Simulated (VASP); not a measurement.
# BAs (F-43m) in VASP: further runs

The runs below take BAs through vibrations by perturbation theory, elastic constants, with LDA.

Everything below comes from runs of VASP 6.6.1. Logs are shortened: lines on timing, memory, paths and dates and some standing lists are left out, and cuts for length are marked.

## 1. The cell of the first run

It takes space group F-43m (No. 216, cubic). Conventional cell: a = 4.622 Å, b = 4.622 Å, c = 4.622 Å, α = 90.00°, β = 90.00°, γ = 90.00°. B (site symmetry -43m) has 4 As at 2.00 Å within 2.7 Å. As (site symmetry -43m) has 4 B at 2.00 Å within 2.7 Å.

## 2. Vibrations by perturbation theory, LDA

Contents of INCAR:

```
SYSTEM = BAs
ALGO = Normal
EDIFF = 1E-8
ENCUT = 520
GGA = CA
IBRION = 8
ISIF = 2
ISMEAR = 0
LASPH = .True.
LCHARG = .False.
LEPSILON = .True.
LREAL = .False.
LWAVE = .False.
NELM = 60
NSW = 1
PREC = Accurate
SIGMA = 0.01
```

Contents of KPOINTS:

```
k-points
0
Gamma
  10 10 10
  0 0 0
```

Contents of POSCAR:

```
BAs
1.0
    0.0000000000      2.3109568032      2.3109568032
    2.3109568032      0.0000000000      2.3109568032
    2.3109568032      2.3109568032      0.0000000000
B As
1 1
Direct
    0.0000000000      0.0000000000      0.0000000000
    0.7500000000      0.7500000000      0.7500000000
```

Potentials or basis: VASP PAW LDA potentials, release 64 (B, As).

Command:

```console
cat potpaw_LDA.64/B/POTCAR potpaw_LDA.64/As/POTCAR > POTCAR
mpirun -np 1 vasp_std > vasp.out
```

OUTCAR:

```text
SYSTEM = BAs
   EDIFF = 1E-8
   ENCUT = 520
   GGA = CA
   IBRION = 8
   ISIF = 2
   ISMEAR = 0
   LASPH = .True.
   LEPSILON = .True.
   LREAL = .False.
   NELM = 60
   NSW = 1
   PREC = Accurate

 ion  position               nearest neighbor table
   1  0.000  0.000  0.000-   2 2.00   2 2.00   2 2.00   2 2.00
   2  0.750  0.750  0.750-   1 2.00   1 2.00   1 2.00   1 2.00

  LATTYP: Found a face centered cubic cell.
 ALAT       =     4.6219136064

  Lattice vectors:

 A1 = (   0.0000000000,   2.3109568032,   2.3109568032)
 A2 = (   2.3109568032,   0.0000000000,   2.3109568032)
 A3 = (   2.3109568032,   2.3109568032,   0.0000000000)

Analysis of symmetry for initial positions (statically):
=====================================================================
 Subroutine PRICEL returns:
 Original cell was already a primitive cell.

 Routine SETGRP: Setting up the symmetry group for a
 face centered cubic supercell.

 Subroutine GETGRP returns: Found 24 space group operations
 (whereof 24 operations were pure point group operations)
 out of a pool of 48 trial point group operations.

The static configuration has the point symmetry T_d .

Analysis of symmetry for dynamics (positions and initial velocities):
=====================================================================
 Subroutine PRICEL returns:
 Original cell was already a primitive cell.

 Routine SETGRP: Setting up the symmetry group for a
 face centered cubic supercell.

 Subroutine GETGRP returns: Found 24 space group operations
 (whereof 24 operations were pure point group operations)
 out of a pool of 48 trial point group operations.

The dynamic configuration has the point symmetry T_d .

 Subroutine INISYM returns: Found 24 space group operations
 (whereof 24 operations are pure point group operations),
 and found     1 'primitive' translations

----------------------------------------------------------------------------------------

                                     Primitive cell

  volume of cell :      24.6834

  direct lattice vectors                    reciprocal lattice vectors
     0.000000000  2.310956803  2.310956803    -0.216360600  0.216360600  0.216360600
     2.310956803  0.000000000  2.310956803     0.216360600 -0.216360600  0.216360600
     2.310956803  2.310956803  0.000000000     0.216360600  0.216360600 -0.216360600

  length of vectors
     3.268186453  3.268186453  3.268186453     0.374747552  0.374747552  0.374747552

  position of ions in fractional coordinates (direct lattice)
     0.000000000  0.000000000  0.000000000
     0.750000000  0.750000000  0.750000000

  ion indices of the primitive-cell ions
   primitive index   ion index
                 1           1
                 2           2

----------------------------------------------------------------------------------------

 KPOINTS: k-points

Automatic generation of k-mesh.
 Grid dimensions read from file:
 generate k-points for:   10   10   10

 Generating k-lattice:

  Cartesian coordinates                     Fractional coordinates (reciprocal lattice)
[... 413 lines left out ...]
  ---------------------------------------------------
  ---------------------------------------------------
  free energy    TOTEN  =        -0.61293473 eV

  energy without entropy =       -0.61293473

------------------------ aborting loop because EDIFF is reached ----------------------------------------

--------------------------------------- Ionic step        2  -------------------------------------------

------------------------ aborting loop because EDIFF is reached ----------------------------------------

--------------------------------------- Ionic step        3  -------------------------------------------

------------------------ aborting loop because EDIFF is reached ----------------------------------------

 PIEZOELECTRIC TENSOR FIELD DIRECTION 3  (e Angst)
 -----------------------------------------------------------------------------
    -0.00047 -0.33915  0.00000           ( -0.00000 -0.10090  0.00000)
    -0.33915 -0.00047  0.00000           ( -0.10090 -0.00000  0.00000)
     0.00000  0.00000  0.00011           (  0.00000  0.00000 -0.00000)

 PIEZOELECTRIC TENSOR FIELD DIRECTION 3  (C/m^2)
 -----------------------------------------------------------------------------
    -0.00030 -0.22014  0.00000
    -0.22014 -0.00030  0.00000
     0.00000  0.00000  0.00007

--------------------------------------- Ionic step        4  -------------------------------------------

------------------------ aborting loop because EDIFF is reached ----------------------------------------

[... ionic steps 5 to 6 ...]

--------------------------------------- Ionic step        7  -------------------------------------------

 Free energy of the ion-electron system (eV)
  ---------------------------------------------------
  ---------------------------------------------------
  free energy    TOTEN  =        -0.03726690 eV

  energy without entropy =       -0.03726690

------------------------ aborting loop because EDIFF is reached ----------------------------------------

 INTERNAL STRAIN TENSOR  FOR ION    2  DIRECTION 1   (eV/Angst):
 -----------------------------------------------------------------------------
    -0.00938  0.00000  0.00000
     0.00000  0.00693 10.89795
     0.00000 10.89795  0.00693

 MACROSCOPIC STATIC DIELECTRIC TENSOR (including local field effects in DFT)
 ------------------------------------------------------
           9.494163    -0.000000    -0.000000
           0.000000     9.494163     0.000000
           0.000000    -0.000000     9.494163
 ------------------------------------------------------

 PIEZOELECTRIC TENSOR (including local field effects)  for field in x, y, z        (e  Angst)
          XX          YY          ZZ          XY          YZ          ZX
  --------------------------------------------------------------------------------
  x     0.00000     0.00000    -0.00000    -0.00000    -0.33390    -0.00000
  y     0.00000     0.00000     0.00000     0.00000    -0.00000    -0.33390
  z     0.00000     0.00000     0.00000    -0.33390     0.00000    -0.00000

 PIEZOELECTRIC TENSOR (including local field effects)  for field in x, y, z        (C/m^2)
          XX          YY          ZZ          XY          YZ          ZX
  --------------------------------------------------------------------------------
  x     0.00000     0.00000    -0.00000    -0.00000    -0.21673    -0.00000
  y     0.00000     0.00000     0.00000     0.00000    -0.00000    -0.21673
  z     0.00000     0.00000     0.00000    -0.21673     0.00000    -0.00000

 BORN EFFECTIVE CHARGES (including local field effects) (in |e|, cummulative output)
 ---------------------------------------------------------------------------------
 ion    1
    1    -0.78497     0.00000    -0.00000
    2     0.00000    -0.78497    -0.00000
    3     0.00000     0.00000    -0.78497
 ion    2
    1     0.78497    -0.00000     0.00000
    2    -0.00000     0.78497     0.00000
    3    -0.00000    -0.00000     0.78497

 INTERNAL STRAIN TENSOR FOR ION    2 for displacements in x,y,z  (eV/Angst):
          X           Y           Z          XY          YZ          ZX
  --------------------------------------------------------------------------------
  x     0.00000     0.00000     0.00000     0.00000    10.89795     0.00000
  y     0.00000     0.00000     0.00000     0.00000     0.00000    10.89795
  z     0.00000     0.00000     0.00000    10.89795     0.00000     0.00000

 SECOND DERIVATIVES (NOT SYMMETRIZED)
 ------------------------------------
               1X          1Y          1Z          2X          2Y          2Z
  1X   -19.917448    0.000000    0.000000   19.917448    0.000000    0.000000
  1Y     0.000000  -19.917448    0.000000    0.000000   19.917448    0.000000
  1Z     0.000000    0.000000  -19.917448    0.000000    0.000000   19.917448
  2X    19.908936    0.000000    0.000000  -19.908936    0.000000    0.000000
  2Y     0.000000   19.908936    0.000000    0.000000  -19.908936    0.000000
  2Z     0.000000    0.000000   19.908936    0.000000    0.000000  -19.908936

 Eigenvectors and eigenvalues of the dynamical matrix
 ----------------------------------------------------

   1 f  =   22.698245 THz   142.617277 2PiTHz  757.131940 cm-1    93.872354 meV
             X         Y         Z           dx          dy          dz
      0.000000  0.000000  0.000000     0.000000    0.934851    0.000000
      3.466435  3.466435  3.466435     0.000000   -0.355040    0.000000
[... 21 lines left out ...]
   6 f/i=    0.001610 THz     0.010117 2PiTHz    0.053711 cm-1     0.006659 meV
             X         Y         Z           dx          dy          dz
      0.000000  0.000000  0.000000     0.000000   -0.355040    0.000000
      3.466435  3.466435  3.466435     0.000000   -0.934851    0.000000

--------------------------------------------------------------------------------------------------------

 MACROSCOPIC STATIC DIELECTRIC TENSOR IONIC CONTRIBUTION
 ------------------------------------------------------
           0.226845     0.000000    -0.000000
           0.000000     0.226845     0.000000
          -0.000000     0.000000     0.226845
 ------------------------------------------------------

 ELASTIC MODULI CONTR FROM IONIC RELAXATION (kBar)
 Direction    XX          YY          ZZ          XY          YZ          ZX
 --------------------------------------------------------------------------------
 XX          -0.0000     -0.0000     -0.0000     -0.0000      0.0000     -0.0000
 YY          -0.0000     -0.0000     -0.0000     -0.0000     -0.0000     -0.0000
 ZZ          -0.0000     -0.0000     -0.0000     -0.0000     -0.0000     -0.0000
 XY          -0.0000     -0.0000     -0.0000   -402.0411     -0.0000      0.0000
 YZ           0.0000     -0.0000     -0.0000     -0.0000   -402.0411     -0.0000
 ZX          -0.0000      0.0000     -0.0000      0.0000     -0.0000   -402.0411
 --------------------------------------------------------------------------------

 PIEZOELECTRIC TENSOR IONIC CONTR  for field in x, y, z        (C/m^2)
          XX          YY          ZZ          XY          YZ          ZX
  --------------------------------------------------------------------------------
  x    -0.00000     0.00000     0.00000    -0.00000     0.28417     0.00000
  y     0.00000    -0.00000     0.00000     0.00000     0.00000     0.28417
  z     0.00000     0.00000     0.00000     0.28417     0.00000    -0.00000
```

Wall time 1.8 min (1 thread of AMD EPYC 9R45 (Zen 5), shared host); peak memory 0.18 GiB.

Results:

| Property | Result |
| --- | --- |
| Electronic dielectric tensor (diagonal) | 9.49 |
| Born charges (mean of the diagonal) | B -0.78; As +0.78 e |
| Highest phonon frequency at Γ, LO-TO splitting left out | 757 cm⁻¹ |

Phonon frequencies in cm⁻¹ (negative: imaginary):
```tsv
q point	frequencies
(0.000, 0.000, 0.000)	0 0 0 757 757 757
```

Electronic dielectric tensor:
```
9.49 0.00 0.00
0.00 9.49 0.00
0.00 0.00 9.49
```

Born effective charge tensors (e):
atom 1, B
```
-0.78  0.00  0.00
 0.00 -0.78  0.00
 0.00  0.00 -0.78
```
atom 2, As
```
0.78 0.00 0.00
0.00 0.78 0.00
0.00 0.00 0.78
```

Caveat: the cell wasn't relaxed at this level first, which shifts response properties.

## 3. Elastic constants, LDA

This run uses another cell than the first one, of 12.83 Å³/atom, 1.040 times its volume.

Contents of INCAR:

```
SYSTEM = BAs
ALGO = Normal ; EDIFF = 1E-8
ENCUT = 600 ; GGA = CA
IBRION = 6 ; ISIF = 3
ISMEAR = 0 ; LASPH = .TRUE.
LCHARG = .TRUE. ; LREAL = .FALSE.
LWAVE = .FALSE. ; NBANDS = 11
NELM = 60 ; NFREE = 2
NSW = 1 ; POTIM = 0.015
PREC = Accurate ; SIGMA = 0.01
```

Contents of KPOINTS:

```
k-points
0
G
  10 10 10
  0 0 0
```

Contents of POSCAR:

```
BAs
1.0
    0.0000000000      2.3410826661      2.3410826661
    2.3410826661      0.0000000000      2.3410826661
    2.3410826661      2.3410826661      0.0000000000
B As
1 1
Direct
    0.0000000000      0.0000000000      0.0000000000
    0.7500000000      0.7500000000      0.7500000000
```

Potentials or basis: VASP PAW LDA potentials, release 64 (B, As).

Command:

```console
cat potpaw_LDA.64/B/POTCAR potpaw_LDA.64/As/POTCAR > POTCAR
mpirun -np 1 vasp_std > vasp.out
```

OUTCAR:

```text
SYSTEM = BAs
   EDIFF = 1E-8
   ENCUT = 600
   GGA = CA
   IBRION = 6
   ISIF = 3
   ISMEAR = 0
   LASPH = .TRUE.
   LREAL = .FALSE.
   NELM = 60
   NFREE = 2
   NSW = 1
   POTIM = 0.015
   PREC = Accurate

 ion  position               nearest neighbor table
   1  0.000  0.000  0.000-   2 2.03   2 2.03   2 2.03   2 2.03
   2  0.750  0.750  0.750-   1 2.03   1 2.03   1 2.03   1 2.03

  LATTYP: Found a face centered cubic cell.
 ALAT       =     4.6821653322

  Lattice vectors:

 A1 = (   0.0000000000,   2.3410826661,   2.3410826661)
 A2 = (   2.3410826661,   0.0000000000,   2.3410826661)
 A3 = (   2.3410826661,   2.3410826661,   0.0000000000)
[... 759 lines left out ...]
          X           Y           Z          XY          YZ          ZX
  --------------------------------------------------------------------------------
  x     0.00000     0.00000     0.00000     0.00000    -9.50495     0.00000
  y    -0.00000    -0.00000    -0.00000     0.00000     0.00000    -9.50495
  z     0.00000     0.00000     0.00000    -9.50495     0.00000     0.00000

 INTERNAL STRAIN TENSOR FOR ION    2 for displacements in x,y,z  (eV/Angst):
          X           Y           Z          XY          YZ          ZX
  --------------------------------------------------------------------------------
  x     0.00000    -0.00000    -0.00000     0.00000     9.49667     0.00000
  y    -0.00000     0.00000    -0.00000     0.00000     0.00000     9.49667
  z    -0.00000    -0.00000     0.00000     9.49667     0.00000     0.00000

 Eigenvectors and eigenvalues of the dynamical matrix
 ----------------------------------------------------

   1 f  =   21.819657 THz   137.096949 2PiTHz  727.825419 cm-1    90.238810 meV
             X         Y         Z           dx          dy          dz
      0.000000  0.000000  0.000000     0.000000    0.934828    0.000000
      3.511624  3.511624  3.511624     0.000000   -0.355102    0.000000
[... 21 lines left out ...]
   6 f/i=    0.000109 THz     0.000682 2PiTHz    0.003620 cm-1     0.000449 meV
             X         Y         Z           dx          dy          dz
      0.000000  0.000000  0.000000     0.000000   -0.355102    0.000000
      3.511624  3.511624  3.511624     0.000000   -0.934828    0.000000

--------------------------------------------------------------------------------------------------------

 ELASTIC MODULI CONTR FROM IONIC RELAXATION (kBar)
 Direction    XX          YY          ZZ          XY          YZ          ZX
 --------------------------------------------------------------------------------
 XX          -0.0000     -0.0000     -0.0000      0.0000      0.0000     -0.0000
 YY          -0.0000     -0.0000     -0.0000      0.0000      0.0000     -0.0000
 ZZ          -0.0000     -0.0000     -0.0000      0.0000      0.0000     -0.0000
 XY           0.0000      0.0000      0.0000   -306.2208      0.0000     -0.0000
 YZ           0.0000      0.0000      0.0000      0.0000   -306.2208     -0.0000
 ZX          -0.0000     -0.0000     -0.0000     -0.0000     -0.0000   -306.2208
 --------------------------------------------------------------------------------

 TOTAL ELASTIC MODULI (kBar)
 Direction    XX          YY          ZZ          XY          YZ          ZX
 --------------------------------------------------------------------------------
 XX        3112.0074    931.8361    931.8361      0.0000     -0.0000      0.0000
 YY         931.8361   3112.0074    931.8361      0.0000      0.0000     -0.0000
 ZZ         931.8361    931.8361   3112.0074      0.0000      0.0000     -0.0000
 XY           0.0000      0.0000      0.0000   1656.8923      0.0000     -0.0000
 YZ          -0.0000      0.0000      0.0000      0.0000   1656.8923     -0.0000
 ZX           0.0000     -0.0000     -0.0000     -0.0000     -0.0000   1656.8923
 --------------------------------------------------------------------------------
```

stdout:

```text
POSCAR found type information on POSCAR B As
 POSCAR found :  2 types and       2 ions
 scaLAPACK will be used
 LDA part: xc-table for (Slater(with rela. corr.)+CA(PZ))
 , standard interpolation
 POSCAR, INCAR and KPOINTS ok, starting setup
 FFT: planning ... GRIDC
 FFT: planning ... GRID_SOFT
 FFT: planning ... GRID
 WAVECAR not read
 entering main loop
 Found     2 degrees of freedom:
 Adding 6 more for cell shape distortion
 Finite differences POTIM= 0.01500 DOF=   8
 bond charge predicted
 Finite differences progress:
 bond charge predicted
 Finite differences progress:
 bond charge predicted
 Finite differences progress:
 bond charge predicted
 Finite differences progress:
 bond charge predicted
 Finite differences progress:
 bond charge predicted
 Finite differences progress:
 bond charge predicted
 Finite differences progress:
 bond charge predicted
 Finite differences progress:
 bond charge predicted
 Finite differences progress:
 bond charge predicted
 Finite differences progress:
 bond charge predicted
 Finite differences progress:
 bond charge predicted
 Finite differences progress:
 bond charge predicted
 Finite differences progress:
 bond charge predicted
 Finite differences progress:
 bond charge predicted
 Finite differences progress:
 bond charge predicted
 Finite differences progress:
```

It took 4 min on 1 thread of Intel Xeon 6975P-C (Granite Rapids), shared host; peak memory 0.3 GiB.

Results:

| Property | Result |
| --- | --- |
| Elastic constants C11, C12, C44 | 317, 99, 166 GPa |
| Voigt bulk modulus | 172 GPa |
| Highest phonon frequency at Γ, LO-TO splitting left out | 728 cm⁻¹ |

Phonon frequencies in cm⁻¹ (negative: imaginary):
| q point | frequencies |
| --- | --- |
| (0.000, 0.000, 0.000) | 0 0 0 728 728 728 |

Elastic tensor in Voigt notation (GPa, in the Cartesian axes of the cell as first typed):
```
317  99  99   0   0   0
 99 317  99   0   0   0
 99  99 317   0   0   0
  0   0   0 166   0   0
  0   0   0   0 166   0
  0   0   0   0   0 166
```

Clamped-ion elastic tensor (GPa):
```
317  99  99   0   0   0
 99 317  99   0   0   0
 99  99 317   0   0   0
  0   0   0 196   0   0
  0   0   0   0 196   0
  0   0   0   0   0 196
```

Pressure term: the cell is under a pressure of 6.1 GPa, the mean of the first three numbers on the first "in kB" line of OUTCAR. VASP's IBRION = 6 tables leave the pressure out of the nine constants of the upper-left block (C11, C12, …, C33). This is a convention, and it matters only for a stressed cell: the moduli and the test of stability need the slopes of stress against strain, which include it. So 6.1 GPa was added to those nine, and the others, such as C44, are unchanged. That makes C11 317 GPa in place of 311, and the Voigt bulk modulus 172 GPa in place of 166. The table in the OUTCAR excerpt is as VASP printed it.

Caveat: the cell is under stress, which shifts elastic constants.
